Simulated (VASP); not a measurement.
# HfS2 in VASP: single point with PBE+D3(BJ)

Aim: the single point of HfS2 with PBE+D3(BJ).

Program: VASP 6.6.1. These are calculated values, not measurements. Logs are shortened: lines on timing, memory, paths and dates and some standing lists are left out, and cuts for length are marked.

### 1 The cell of the first run

The cell holds a slab with vacuum, 3 atoms: a = 3.664 Å, b = 3.664 Å, c = 24.040 Å, α = 90.00°, β = 90.00°, γ = 120.00°.

### 2 Single point, PBE+D3(BJ)

Contents of INCAR:

```
PREC = Accurate
ENCUT = 400
EDIFF = 1E-6
ISMEAR = 0
SIGMA = 0.04
LREAL = F
LASPH = T
NELM = 120
ALGO = Normal
ISIF = 2
LWAVE = F
LCHARG = F
LDIPOL = T
IDIPOL = 3
DIPOL = 0.5 0.5 0.624
GGA = PE
IVDW = 12
NBANDS = 18
GGA_COMPAT = F
NELMDL = -8
```

Contents of KPOINTS:

```
regular mesh
0
Gamma
  12 12 1
```

Contents of POSCAR:

```
HfS2
1.0
    3.6644075762      0.0000000000      0.0000000000
   -1.8322037881      3.1734700508      0.0000000000
    0.0000000000      0.0000000000     24.0400000000
S Hf
2 1
Direct
    0.0000000000      0.0000000000      0.5640812206
    0.3333333333      0.6666666667      0.6832363676
    0.6666666667      0.3333333333      0.6236198793
```

Potentials or basis: VASP PAW PBE potentials, release 64 (S, Hf_pv).

Launch:

```
> cat potpaw_PBE.64/S/POTCAR potpaw_PBE.64/Hf_pv/POTCAR > POTCAR
> mpirun -np 1 vasp_std > vasp.out
```

OUTCAR:

```text
PREC = Accurate
   ENCUT = 400
   EDIFF = 1E-6
   ISMEAR = 0
   LREAL = F
   LASPH = T
   NELM = 120
   ISIF = 2
   GGA = PE
   IVDW = 12
   NELMDL = -8
 IVDW          = 12

 ion  position               nearest neighbor table
   1  0.000  0.000  0.564-   3 2.55   3 2.55   3 2.55
   2  0.333  0.667  0.683-   3 2.56   3 2.56   3 2.56
   3  0.667  0.333  0.624-   1 2.55   1 2.55   1 2.55   2 2.56   2 2.56   2 2.56

  LATTYP: Found a hexagonal cell.
 ALAT       =     3.6644075762
 C/A-ratio  =     6.5604056045

  Lattice vectors:

 A1 = (   3.6644075762,   0.0000000000,   0.0000000000)
 A2 = (  -1.8322037881,   3.1734700508,   0.0000000000)
 A3 = (   0.0000000000,   0.0000000000,  24.0400000000)

Analysis of symmetry for initial positions (statically):
=====================================================================
 Subroutine PRICEL returns:
 Original cell was already a primitive cell.

 Routine SETGRP: Setting up the symmetry group for a
 hexagonal supercell.

 Subroutine GETGRP returns: Found  6 space group operations
 (whereof  6 operations were pure point group operations)
 out of a pool of 24 trial point group operations.

The static configuration has the point symmetry C_3v.

Analysis of symmetry for dynamics (positions and initial velocities):
=====================================================================
 Subroutine PRICEL returns:
 Original cell was already a primitive cell.

 Routine SETGRP: Setting up the symmetry group for a
 hexagonal supercell.

 Subroutine GETGRP returns: Found  6 space group operations
 (whereof  6 operations were pure point group operations)
 out of a pool of 24 trial point group operations.

The dynamic configuration has the point symmetry C_3v.

 Subroutine INISYM returns: Found  6 space group operations
 (whereof  6 operations are pure point group operations),
 and found     1 'primitive' translations

----------------------------------------------------------------------------------------

                                     Primitive cell

  volume of cell :     279.5585

  direct lattice vectors                    reciprocal lattice vectors
     3.664407576  0.000000000  0.000000000     0.272895408  0.157556237  0.000000000
    -1.832203788  3.173470051  0.000000000     0.000000000  0.315112474  0.000000000
     0.000000000  0.000000000 24.040000000     0.000000000  0.000000000  0.041597338

  length of vectors
[... 83 lines left out ...]
   NFREE  =      0    steps in history (QN), initial steepest desc. (CG)
   ISIF   =      2    stress and relaxation
   ISYM   =      2    0-nonsym 1-usesym 2-fastsym
   POTIM  = 0.5000    time-step for ionic-motion
   TEBEG  =    0.0;   TEEND  =   0.0 temperature during run
   PSTRESS=    0.0 pullay stress
   NELECT =      22.0000    total number of electrons
   NUPDOWN=      -1.0000    fix difference up-down
   EMIN   =  10.00;   EMAX   =-10.00  energy-range for DOS
   EFERMI =   0.00;   METHOD = LEGACY
   ISMEAR =     0;   SIGMA  =   0.04  broadening in eV -4-tet -1-fermi 0-gaus
   EFERMI_NEDOS =   21; number of points for ismear=-14 and -15
   IALGO  =     38    algorithm
   IMIX   =      4    mixing-type and parameters
     AMIX     =   0.40;   BMIX     =  1.00
     AMIX_MAG =   1.60;   BMIX_MAG =  1.00
  volume/ion in A,a.u.               =      93.19       628.85
  Fermi-wavevector in a.u.,A,eV,Ry     =   0.701549  1.325736  6.696398  0.492171
  Thomas-Fermi vector in A             =   1.786006
   LORBIT       =      0    0 simple, 1 ext, 2 COOP (PROOUT), +10 PAW based schemes
   GGA     = PE    functional components
   LHFCALC =     F    Hartree Fock is set to
   AEXX    =    0.0000 exact exchange contribution
   IVDW    =    12    specifies the selected vdW correction
   LEPSILON=     F    determine dielectric tensor
   LRPA    =     F    only Hartree local field effects (RPA)
 non-spin polarized calculation
 Gauss-broadening in eV      SIGMA  =   0.04
  energy-cutoff  :      400.00
  volume of cell :      279.56
 maximum number of plane-waves:      5130
 NGX is ok and might be reduce to    24
   NGX = 11   NGY = 11   NGZ = 79

 dipolmoment           0.000000      0.000000     -0.000001 electrons x Angstroem

 number of electron      22.0000001 magnetization

 dipolmoment           0.000000      0.000000      0.000395 electrons x Angstroem

 Free energy of the ion-electron system (eV)
  ---------------------------------------------------
  ext. energy  EPLUGINS =         0.00000000
  ---------------------------------------------------
  free energy    TOTEN  =       -22.92060476 eV

  energy without entropy =      -22.92060476  energy(sigma->0) =      -22.92060476

 E-fermi :  -3.9596     XC(G=0):  -2.7359

 val. band max:       -4.1474765503   @ k =   0.0000   0.0000   0.0000
 cond. band min:      -2.7622232075   @ k =   0.5000   0.0000   0.0000
 fundamental gap:      1.3852533428
 Fermi energy:        -3.9596403587

 k-point     1 :       0.0000    0.0000    0.0000
  band No.  band energies     occupation
      1     -34.8091      2.00000
      2     -34.6989      2.00000
      3     -34.6989      2.00000
      4     -16.8634      2.00000
      5     -15.4681      2.00000
      6      -8.0710      2.00000
[... 376 lines left out ...]
      5     -15.4453      2.00000
      6      -7.8027      2.00000
[... 10 lines left out ...]
     17       3.8597      0.00000
     18       4.9913      0.00000

------------------------ aborting loop because EDIFF is reached ----------------------------------------

 vacuum level on the upper side and lower side of the slab       (xc-potential included)        -0.047        -0.047

 Edisp (eV)   -0.66982

 E8    (eV) :    -0.3073

  FORCE on cell =-STRESS in cart. coord.  units (eV):
  Direction    XX          YY          ZZ          XY          YZ          ZX
  --------------------------------------------------------------------------------------
  -------------------------------------------------------------------------------------
  Total      -1.08389    -1.08389    -0.13188    -0.00000     0.00000     0.00000
  in kB      -6.21191    -6.21191    -0.75580    -0.00000     0.00000     0.00000
  external pressure =       -4.39 kB  Pullay stress =        0.00 kB

 VOLUME and BASIS-vectors are now :
 -----------------------------------------------------------------------------
  energy-cutoff  :      400.00
  volume of cell :      279.56
      direct lattice vectors                 reciprocal lattice vectors
     3.664407576  0.000000000  0.000000000     0.272895408  0.157556237  0.000000000
    -1.832203788  3.173470051  0.000000000     0.000000000  0.315112474  0.000000000
     0.000000000  0.000000000 24.040000000     0.000000000  0.000000000  0.041597338

 POSITION                                       TOTAL-FORCE (eV/Angst)
 -----------------------------------------------------------------------------------
      0.00000      0.00000     13.56051         0.000000      0.000000      0.028555
     -0.00000      2.11565     16.42500        -0.000000     -0.000000     -0.044246
      1.83220      1.05782     14.99182         0.000000      0.000000      0.015691
 -----------------------------------------------------------------------------------
    total drift:                                0.000000     -0.000000      0.000033

  FREE ENERGIE OF THE ION-ELECTRON SYSTEM (eV)
  ---------------------------------------------------
  free  energy   TOTEN  =       -23.5904240360 eV

  energy  without entropy=      -23.5904240360  energy(sigma->0) =      -23.59042404

 vacuum level on the upper side and lower side of the slab         2.211         2.206
```

OSZICAR:

```text
N       E                     dE             d eps       ncg     rms          rms(c)
DAV:   1     0.101028407613E+03    0.10103E+03   -0.86102E+03   836   0.727E+02
DAV:   2    -0.121850426954E+02   -0.11321E+03   -0.11024E+03   908   0.161E+02
DAV:   3    -0.246344425606E+02   -0.12449E+02   -0.12397E+02   944   0.521E+01
[... 18 lines left out ...]
DAV:  22    -0.229205945855E+02   -0.72778E-05   -0.12334E-07   776   0.154E-03    0.465E-03
DAV:  23    -0.229206019272E+02   -0.73416E-05   -0.18873E-07   734   0.153E-03    0.732E-04
DAV:  24    -0.229206034580E+02   -0.15308E-05   -0.27268E-08   734   0.597E-04    0.475E-04
DAV:  25    -0.229206046146E+02   -0.11566E-05   -0.29354E-08   700   0.465E-04    0.105E-04
DAV:  26    -0.229206047569E+02   -0.14230E-06   -0.18166E-09   672   0.149E-04
   1 F= -.23590424E+02 E0= -.23590424E+02  d E =-.830395E-13
```

Run time: 2.8 min. Hardware: 1 thread of Intel Xeon 8259CL, shared host; peak memory 0.3 GiB.

What came out:

| Quantity | Value |
| --- | --- |
| Free energy | -23.5904 eV |
| Largest force | 0.044 eV/Å |
| Band gap on the k mesh | 1.39 eV (least direct gap 2.10 eV) |
| Dispersion energy per atom | -0.223 eV |

Forces on the atoms (eV/Å):
```
S    0.000  0.000  0.029
S    0.000  0.000 -0.044
Hf   0.000  0.000  0.016
```

Levels at points of the mesh, in eV from the valence-band top:
```
           k point  band 8  band 9  band 10  band 11  band 12  band 13  band 14  band 15
(0.00, 0.00, 0.00)   -2.60   -0.78     0.00     0.00     2.10     2.10     2.88     5.37
(0.50, 0.00, 0.00)   -2.35   -2.16    -1.20    -1.05     1.39     4.07     4.09     6.28
```

Caveat: spin-orbit coupling is left out, which moves the levels of the heavy elements.
